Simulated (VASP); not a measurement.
Input of a VASP 6.6.1 run:

The input INCAR:

```
PREC = Accurate
ENCUT = 600
EDIFF = 1E-6
ISMEAR = 0
SIGMA = 0.1
LREAL = F
LASPH = T
NELM = 120
ALGO = Normal
ISIF = 2
LWAVE = F
LCHARG = T
GGA = PE
LELF = T
LVHAR = T
NBANDS = 26
GGA_COMPAT = F
```

KPOINTS

```
regular mesh
0
Gamma
  4 4 4
```

POSCAR

```
ReAu
1.0
    0.0000000000      3.2047756371      3.2047756371
    3.2047756371      0.0000000000      3.2047756371
    3.2047756371      3.2047756371      0.0000000000
Re Au
2 2
Direct
    0.5000000000      0.5000000000      0.5000000000
    0.7500000000      0.7500000000      0.7500000000
    0.0000000000      0.0000000000      0.0000000000
    0.2500000000      0.2500000000      0.2500000000
```

Potentials or basis: VASP PAW PBE potentials, release 64 (Re, Au).

Launch:

```bash
$ cat potpaw_PBE.64/Re/POTCAR potpaw_PBE.64/Au/POTCAR > POTCAR
$ mpirun -np 1 vasp_std > vasp.out
```

(1) Estimate the pressure.

(2) What does it give for the band gap on the k mesh?

Results:

(1) -0.5 GPa.

(2) zero (bands 18 and 19 overlap by 1.16 eV).

Caveat: the k points lie up to 0.42 Å⁻¹ apart, too coarse for converged energies and pressures of a metal; spin-orbit coupling is left out, which moves the levels of the heavy elements.

The PBE single point behind this (4 atoms in its input) took 32 s of wall time on one MPI rank of Intel Xeon 8481C. The host was shared with other jobs.
